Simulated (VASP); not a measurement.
Set up this calculation in VASP 6.6.1, as the native input.

* Task: single point
* Functional: PBE
* Potentials or basis: VASP PAW PBE potentials, release 64 (Sn_d, O, Se)
* Cutoff: 520 eV
* k mesh: 6 × 6 × 1
* Occupations: fermi-dirac, width 0.02 eV
* Spin: no spin polarisation
* Dipole correction: yes
* Further INCAR settings: ALGO = Normal; EDIFF = 1e-06; NBANDS = 20; NELMDL = -8

The structure of SnSeO lies in POSCAR:

```
SnSeO
1.0
    3.4132070511      0.0000000000      0.0000000000
   -1.7066035255      2.9559240146      0.0000000000
    0.0000000000      0.0000000000     29.7091691608
Sn O Se
1 1 1
Direct
    0.3333333333      0.6666666667      0.3123265743
    0.6666666667      0.3333333333      0.3466445678
    0.6666666667      0.3333333333      0.2498391937
```

These files were run (other wordings do the same):

INCAR

```
SYSTEM = SnSeO
  PREC = Accurate
  ENCUT = 520
  EDIFF = 1E-6
  ISMEAR = -1
  SIGMA = 0.02
  LREAL = .False.
  LASPH = .True.
  NELM = 120
  ALGO = Normal
  ISIF = 2
  LWAVE = .False.
  LCHARG = .True.
  LDIPOL = .True.
  IDIPOL = 3
  DIPOL = 0.5 0.5 0.303
  GGA = PE
  LELF = .True.
  LVHAR = .True.
  LVACPOTAV = .True.
  NBANDS = 20
  GGA_COMPAT = .False.
  NELMDL = -8
```

KPOINTS

```
regular mesh
0
Gamma
  6 6 1
  0 0 0
```

Potentials or basis: VASP PAW PBE potentials, release 64 (Sn_d, O, Se).

Launch:

```console
$ cat potpaw_PBE.64/Sn_d/POTCAR potpaw_PBE.64/O/POTCAR potpaw_PBE.64/Se/POTCAR > POTCAR
$ mpirun -np 1 vasp_std > vasp.out
```

Results of the run:

The largest force is 0.574 eV/Å. The band gap on the k mesh is zero (bands 13 and 14 overlap by 0.41 eV).

Caveat: spin-orbit coupling is left out, which moves the levels of the heavy elements.

Wall time 57 s on 1 thread of Intel(R) Xeon(R) 6975P-C (Granite Rapids) (shared host), peak memory 0.42 GiB.
